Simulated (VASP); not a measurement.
# In3H (P6/mmm) in VASP: a series of runs

Runs on In3H. Level: PBE. Tasks: single point.

Program: VASP 6.6.1. These are calculated values, not measurements. Logs are shortened: lines on timing, memory, paths and dates and some standing lists are left out, and cuts for length are marked.

### 1 The cell of the first run

The structure is hexagonal, space group P6/mmm (No. 191). The conventional cell has a = 6.048 Å, b = 6.048 Å, c = 3.287 Å, α = 90.00°, β = 90.00°, γ = 120.00°. In (site symmetry mmm) has 6 In at 3.02 to 3.29 Å and 2 H at 3.02 Å within 4.0 Å. Within 4.0 Å of H (site symmetry 6/mmm) lie 6 In at 3.02 Å and 2 H at 3.29 Å.

The cell was generated, and may not be a known phase.

### 2 Single point, PBE

INCAR

```
SYSTEM = In3H
  ALGO = Fast
  EDIFF = 1E-7
  ENCUT = 520
  GGA = PE
  ISIF = 2
  ISMEAR = 0
  LASPH = .TRUE.
  LCHARG = .TRUE.
  LELF = .TRUE.
  LREAL = .FALSE.
  LVHAR = .TRUE.
  LWAVE = .FALSE.
  NBANDS = 28
  NELM = 60
  PREC = Accurate
  SIGMA = 0.1
```

KPOINTS

```
k-points
0
G
  3 3 6
  0 0 0
```

POSCAR

```
In3H
1.0
    6.0479133501      0.0000000000      0.0000000000
   -3.0239566750      5.2376466011      0.0000000000
    0.0000000000      0.0000000000      3.2872318503
In H
3 1
Direct
    0.5000000000      0.0000000000      0.0000000000
    0.0000000000      0.5000000000      0.0000000000
    0.5000000000      0.5000000000      0.0000000000
    0.0000000000      0.0000000000      0.0000000000
```

Potentials or basis: VASP PAW PBE potentials, release 64 (In_d, H).

On the command line:

```console
> cat potpaw_PBE.64/In_d/POTCAR potpaw_PBE.64/H/POTCAR > POTCAR
> mpirun -np 1 vasp_std > vasp.out
```

OUTCAR:

```text
SYSTEM = In3H
   EDIFF = 1E-7
   ENCUT = 520
   GGA = PE
   ISIF = 2
   ISMEAR = 0
   LASPH = .TRUE.
   LREAL = .FALSE.
   NELM = 60
   PREC = Accurate

 ion  position               nearest neighbor table
   1  0.500  0.000  0.000-   3 3.02   3 3.02   2 3.02   2 3.02
   2  0.000  0.500  0.000-   3 3.02   3 3.02   1 3.02   1 3.02
   3  0.500  0.500  0.000-   1 3.02   1 3.02   2 3.02   2 3.02
   4  0.000  0.000  0.000-

  LATTYP: Found a hexagonal cell.
 ALAT       =     6.0479133501
 C/A-ratio  =     0.5435315720

  Lattice vectors:

 A1 = (   6.0479133501,   0.0000000000,   0.0000000000)
 A2 = (  -3.0239566750,   5.2376466011,   0.0000000000)
 A3 = (   0.0000000000,   0.0000000000,   3.2872318503)

Analysis of symmetry for initial positions (statically):
=====================================================================
 Subroutine PRICEL returns:
 Original cell was already a primitive cell.

 Routine SETGRP: Setting up the symmetry group for a
 hexagonal supercell.

 Subroutine GETGRP returns: Found 24 space group operations
 (whereof 24 operations were pure point group operations)
 out of a pool of 24 trial point group operations.

The static configuration has the point symmetry D_6h.

Analysis of symmetry for dynamics (positions and initial velocities):
=====================================================================
 Subroutine PRICEL returns:
 Original cell was already a primitive cell.

 Routine SETGRP: Setting up the symmetry group for a
 hexagonal supercell.

 Subroutine GETGRP returns: Found 24 space group operations
 (whereof 24 operations were pure point group operations)
 out of a pool of 24 trial point group operations.

The dynamic configuration has the point symmetry D_6h.

 Subroutine INISYM returns: Found 24 space group operations
 (whereof 24 operations are pure point group operations),
 and found     1 'primitive' translations

----------------------------------------------------------------------------------------

                                     Primitive cell

  volume of cell :     104.1291

  direct lattice vectors                    reciprocal lattice vectors
     6.047913350  0.000000000  0.000000000     0.165346284  0.095462722  0.000000000
    -3.023956675  5.237646601  0.000000000     0.000000000  0.190925443  0.000000000
     0.000000000  0.000000000  3.287231850     0.000000000  0.000000000  0.304207323

  length of vectors
     6.047913350  6.047913350  3.287231850     0.190925443  0.190925443  0.304207323

  position of ions in fractional coordinates (direct lattice)
     0.500000000  0.000000000  0.000000000
     1.000000000  0.500000000  0.000000000
     0.500000000  0.500000000  0.000000000
     0.000000000  0.000000000  0.000000000

  ion indices of the primitive-cell ions
   primitive index   ion index
                 1           1
                 2           2
                 3           3
                 4           4

----------------------------------------------------------------------------------------

 KPOINTS: k-points

Automatic generation of k-mesh.
 Grid dimensions read from file:
 generate k-points for:    3    3    6

 Generating k-lattice:

  Cartesian coordinates                     Fractional coordinates (reciprocal lattice)
     0.055115428  0.031820907  0.000000000     0.333333333 -0.000000000  0.000000000
     0.000000000  0.063641814  0.000000000     0.000000000  0.333333333  0.000000000
     0.000000000  0.000000000  0.050701220     0.000000000  0.000000000  0.166666667

  Length of vectors
     0.063641814  0.063641814  0.050701220

  Shift w.r.t. Gamma in fractional coordinates (k-lattice)
     0.000000000  0.000000000  0.000000000

 Subroutine IBZKPT returns following result:
 ===========================================

 Found     12 irreducible k-points:

 Following reciprocal coordinates:
            Coordinates               Weight
  0.000000  0.000000  0.000000      1.000000
  0.333333  0.000000  0.000000      6.000000
  0.333333  0.333333  0.000000      2.000000
  0.000000  0.000000  0.166667      2.000000
  0.333333  0.000000  0.166667     12.000000
  0.333333  0.333333  0.166667      4.000000
  0.000000  0.000000  0.333333      2.000000
  0.333333  0.000000  0.333333     12.000000
  0.333333  0.333333  0.333333      4.000000
  0.000000  0.000000  0.500000      1.000000
  0.333333  0.000000  0.500000      6.000000
  0.333333  0.333333  0.500000      2.000000
   k-points           NKPTS =     12   k-points in BZ     NKDIM =     12   number of bands    NBANDS=     28
   number of dos      NEDOS =    301   number of ions     NIONS =      4
   total plane-waves  NPLWV =  55296
   dimension x,y,z NGX =    48 NGY =   48 NGZ =   24
   dimension x,y,z NGXF=    96 NGYF=   96 NGZF=   48
   ions per type =               3   1
   NGX,Y,Z   is equivalent  to a cutoff of  13.19, 13.19, 12.14 a.u.
   NGXF,Y,Z  is equivalent  to a cutoff of  26.39, 26.39, 24.28 a.u.
 SYSTEM =  In3H
   PREC   = accura    normal or accurate (medium, high low for compatibility)
   ISTART =      0    job   : 0-new  1-cont  2-samecut
   ICHARG =      2    charge: 1-file 2-atom 10-const
   ISPIN  =      1    spin polarized calculation?
   LNONCOLLINEAR =      F non collinear calculations
   LSORBIT =      F    spin-orbit coupling
   LASPH  =      T    aspherical Exc in radial PAW
   ENCUT  =  520.0 eV  38.22 Ry    6.18 a.u.  11.25 11.25  6.11*2*pi/ulx,y,z
   NELM   =     60;   NELMIN=  2; NELMDL= -5     # of ELM steps
   EDIFF  = 0.1E-06   stopping-criterion for ELM
   LREAL  =      F    real-space projection
   EDIFFG = 0.1E-05   stopping-criterion for IOM
   NSW    =      0    number of steps for IOM
   IBRION =     -1    ionic relax: 0-MD 1-quasi-New 2-CG
   NFREE  =      0    steps in history (QN), initial steepest desc. (CG)
   ISIF   =      2    stress and relaxation
   ISYM   =      2    0-nonsym 1-usesym 2-fastsym
   POTIM  = 0.5000    time-step for ionic-motion
   TEBEG  =    0.0;   TEEND  =   0.0 temperature during run
   PSTRESS=    0.0 pullay stress
   NELECT =      40.0000    total number of electrons
   NUPDOWN=      -1.0000    fix difference up-down
   EMIN   =  10.00;   EMAX   =-10.00  energy-range for DOS
   EFERMI =   0.00;   METHOD = LEGACY
   ISMEAR =     0;   SIGMA  =   0.10  broadening in eV -4-tet -1-fermi 0-gaus
   EFERMI_NEDOS =   21; number of points for ismear=-14 and -15
   IALGO  =     68    algorithm
   IMIX   =      4    mixing-type and parameters
     AMIX     =   0.40;   BMIX     =  1.00
     AMIX_MAG =   1.60;   BMIX_MAG =  1.00
  volume/ion in A,a.u.               =      26.03       175.67
  Fermi-wavevector in a.u.,A,eV,Ry     =   1.190065  2.248897 19.269325  1.416255
  Thomas-Fermi vector in A             =   2.326158
   LORBIT       =      0    0 simple, 1 ext, 2 COOP (PROOUT), +10 PAW based schemes
   GGA     = PE    functional components
   LHFCALC =     F    Hartree Fock is set to
   AEXX    =    0.0000 exact exchange contribution
   IVDW    =     0    specifies the selected vdW correction
   LEPSILON=     F    determine dielectric tensor
   LRPA    =     F    only Hartree local field effects (RPA)
 non-spin polarized calculation
 RMM-DIIS sequential band-by-band and
 Gauss-broadening in eV      SIGMA  =   0.10
  energy-cutoff  :      520.00
  volume of cell :      104.13
 maximum number of plane-waves:      2821
 NGX is ok and might be reduce to    48

 number of electron      39.9999979 magnetization

 Free energy of the ion-electron system (eV)
  ---------------------------------------------------
  ext. energy  EPLUGINS =         0.00000000
  ---------------------------------------------------
  free energy    TOTEN  =        -8.98181603 eV

  energy without entropy =       -8.96756417  energy(sigma->0) =       -8.97469010

 E-fermi :   4.7983     XC(G=0):  -9.0203

 val. band max:        4.7878003869   @ k =   0.3333   0.0000   0.1667
 cond. band min:       4.9424282123   @ k =   0.0000   0.0000   0.3333
 fundamental gap:      0.1546278254
 Fermi energy:         4.7983479050

 k-point     1 :       0.0000    0.0000    0.0000
  band No.  band energies     occupation
      1     -10.4559      2.00000
      2     -10.3215      2.00000
      3     -10.3215      2.00000
      4     -10.1381      2.00000
      5     -10.0285      2.00000
      6      -9.9649      2.00000
[... 20 lines left out ...]
     27      13.3080      0.00000
     28      14.2787      0.00000

 k-point     2 :       0.3333    0.0000    0.0000
  band No.  band energies     occupation
      1     -10.3674      2.00000
      2     -10.2479      2.00000
      3     -10.1688      2.00000
      4     -10.0952      2.00000
      5     -10.0248      2.00000
      6      -9.9803      2.00000
[... 20 lines left out ...]
     27      13.1915      0.00000
     28      13.5808      0.00000

 k-point     3 :       0.3333    0.3333    0.0000
  band No.  band energies     occupation
      1     -10.2112      2.00000
      2     -10.2112      2.00000
      3     -10.2098      2.00000
      4     -10.0360      2.00000
      5     -10.0197      2.00000
      6     -10.0197      2.00000
[... 20 lines left out ...]
     27      11.7372      0.00000
     28      12.9611      0.00000

 k-point     4 :       0.0000    0.0000    0.1667
  band No.  band energies     occupation
      1     -10.4305      2.00000
      2     -10.3068      2.00000
      3     -10.3068      2.00000
      4     -10.0856      2.00000
      5     -10.0773      2.00000
      6      -9.9552      2.00000
[... 20 lines left out ...]
     27      13.1083      0.00000
     28      13.1776      0.00000

 k-point     5 :       0.3333    0.0000    0.1667
  band No.  band energies     occupation
      1     -10.3412      2.00000
      2     -10.2268      2.00000
      3     -10.1459      2.00000
      4     -10.0472      2.00000
      5     -10.0258      2.00000
      6      -9.9533      2.00000
[... 20 lines left out ...]
     27      11.3629      0.00000
     28      12.8376      0.00000

 k-point     6 :       0.3333    0.3333    0.1667
  band No.  band energies     occupation
      1     -10.2047      2.00000
      2     -10.1621      2.00000
      3     -10.1621      2.00000
      4      -9.9988      2.00000
      5      -9.9988      2.00000
      6      -9.9545      2.00000
[... 20 lines left out ...]
     27      10.6073      0.00000
     28      10.6461      0.00000

 k-point     7 :       0.0000    0.0000    0.3333
  band No.  band energies     occupation
      1     -10.3917      2.00000
      2     -10.2846      2.00000
      3     -10.2846      2.00000
      4     -10.1720      2.00000
      5     -10.0293      2.00000
      6     -10.0293      2.00000
[... 20 lines left out ...]
     27      11.6986      0.00000
     28      11.8173      0.00000

 k-point     8 :       0.3333    0.0000    0.3333
  band No.  band energies     occupation
      1     -10.3053      2.00000
      2     -10.1992      2.00000
      3     -10.1191      2.00000
      4     -10.1124      2.00000
      5     -10.0118      2.00000
      6      -9.9818      2.00000
[... 20 lines left out ...]
     27      10.7775      0.00000
     28      11.1511      0.00000

 k-point     9 :       0.3333    0.3333    0.3333
  band No.  band energies     occupation
      1     -10.1941      2.00000
      2     -10.1018      2.00000
      3     -10.1018      2.00000
      4     -10.0295      2.00000
      5     -10.0295      2.00000
      6      -9.9903      2.00000
[... 20 lines left out ...]
     27      11.2991      0.00000
     28      11.6444      0.00000

 k-point    10 :       0.0000    0.0000    0.5000
  band No.  band energies     occupation
      1     -10.3763      2.00000
      2     -10.2754      2.00000
      3     -10.2754      2.00000
      4     -10.2180      2.00000
      5     -10.0657      2.00000
      6     -10.0657      2.00000
[... 20 lines left out ...]
     27      10.4190      0.00000
     28      10.7890      0.00000

 k-point    11 :       0.3333    0.0000    0.5000
  band No.  band energies     occupation
      1     -10.2922      2.00000
      2     -10.1887      2.00000
      3     -10.1544      2.00000
      4     -10.1097      2.00000
      5     -10.0475      2.00000
      6     -10.0151      2.00000
[... 20 lines left out ...]
     27      11.0092      0.00000
     28      11.6420      0.00000

 k-point    12 :       0.3333    0.3333    0.5000
  band No.  band energies     occupation
      1     -10.1886      2.00000
      2     -10.0850      2.00000
      3     -10.0850      2.00000
      4     -10.0648      2.00000
      5     -10.0648      2.00000
      6     -10.0246      2.00000
[... 20 lines left out ...]
     27      11.3220      0.00000
     28      11.3220      0.00000

------------------------ aborting loop because EDIFF is reached ----------------------------------------

  FORCE on cell =-STRESS in cart. coord.  units (eV):
  Direction    XX          YY          ZZ          XY          YZ          ZX
  --------------------------------------------------------------------------------------
  -------------------------------------------------------------------------------------
  Total        0.1401452      0.1401452     -0.2156253      0.0000000      0.0000000      0.0000000
  in kB        2.1563375      2.1563375     -3.3177084      0.0000000      0.0000000      0.0000000
  external PRESSURE =       0.3316555 kB  Pullay stress =       0.0000000 kB

 VOLUME and BASIS-vectors are now :
 -----------------------------------------------------------------------------
  energy-cutoff  :      520.00
  volume of cell :      104.13
      direct lattice vectors                 reciprocal lattice vectors
     6.047913350  0.000000000  0.000000000     0.165346284  0.095462722  0.000000000
    -3.023956675  5.237646601  0.000000000     0.000000000  0.190925443  0.000000000
     0.000000000  0.000000000  3.287231850     0.000000000  0.000000000  0.304207323

 POSITION                                       TOTAL-FORCE (eV/Angst)
 -----------------------------------------------------------------------------------
      3.02396      0.00000      0.00000        -0.000000      0.000000      0.000000
     -1.51198      2.61882      0.00000        -0.000000      0.000000      0.000000
      1.51198      2.61882      0.00000         0.000000      0.000000      0.000000
      0.00000      0.00000      0.00000        -0.000000      0.000000      0.000000
 -----------------------------------------------------------------------------------
    total drift:                               -0.000000      0.000000      0.000000

  FREE ENERGIE OF THE ION-ELECTRON SYSTEM (eV)
  ---------------------------------------------------
  free  energy   TOTEN  =        -8.9818160298 eV

  energy  without entropy=       -8.9675641743  energy(sigma->0) =       -8.97469010
```

It took 98 s on 1 thread of Oxide Virtual Turin-like, shared host; peak memory 0.19 GiB.

Results:

| Item | Value |
| --- | --- |
| Free energy | -8.9818 eV |
| Pressure | 0.0 GPa |
| Band gap on the k mesh | zero (bands 20 and 21 overlap by 1.74 eV) |

Caveat: the k points lie up to 0.40 Å⁻¹ apart, too coarse for converged energies and pressures of a metal; spin-orbit coupling is left out, which moves the levels of the heavy elements.

### 3 Single point, PBE

This run uses another cell than the first one, of 25.18 Å³/atom.

INCAR

```
SYSTEM = In3H
  PREC = Accurate
  ENCUT = 520
  EDIFF = 1E-6
  ISMEAR = 0
  SIGMA = 0.1
  LREAL = .FALSE.
  LASPH = .TRUE.
  NELM = 80
  ALGO = Fast
  ISIF = 2
  LWAVE = .FALSE.
  LCHARG = .FALSE.
  GGA = PE
  NBANDS = 28
```

KPOINTS

```
Automatic mesh
0
G
  12 12 14
  0 0 0
```

POSCAR

```
In3H
1.0
    6.0848943949      0.0000000000      0.0000000000
   -3.0424471974      5.2696731253      0.0000000000
    0.0000000000      0.0000000000      3.1406525519
In H
3 1
Direct
    0.5000000000      0.0000000000      0.0000000000
    0.0000000000      0.5000000000      0.0000000000
    0.5000000000      0.5000000000      0.0000000000
    0.0000000000      0.0000000000      0.0000000000
```

Potentials or basis: VASP PAW PBE potentials, release 64 (In_d, H).

On the command line:

```console
> cat potpaw_PBE.64/In_d/POTCAR potpaw_PBE.64/H/POTCAR > POTCAR
> mpirun -np 1 vasp_std > vasp.out
```

It took 5.9 min on 1 thread of Oxide Virtual Turin-like, shared host; peak memory 0.43 GiB.

The run converged. Its results:

- Free energy: -9.1088 eV
- Pressure: -0.1 GPa
- Band gap on the k mesh: zero (bands 20 and 21 overlap by 2.40 eV)

Levels at points of the mesh, in eV from the Fermi level:
```tsv
k point	band 16	band 17	band 18	band 19	band 20	band 21	band 22	band 23	band 24	band 25
(0.00, 0.00, 0.00)	-8.71	-3.64	-3.64	-3.34	-1.46	-1.18	-1.18	6.69	7.70	8.36
(0.50, 0.00, 0.00)	-7.75	-6.92	-4.30	-3.16	0.46	2.33	2.39	2.69	3.90	7.26
(0.00, 0.00, 0.50)	-5.56	-3.11	-1.00	-0.10	-0.09	-0.09	0.70	0.70	1.32	1.32
(0.50, 0.00, 0.50)	-4.60	-3.95	-2.17	-1.28	-1.20	-1.01	0.53	2.54	4.31	4.96
```

Caveat: spin-orbit coupling is left out, which moves the levels of the heavy elements.

The gap in the log of VASP goes by the Fermi energy; the results here count the filled bands.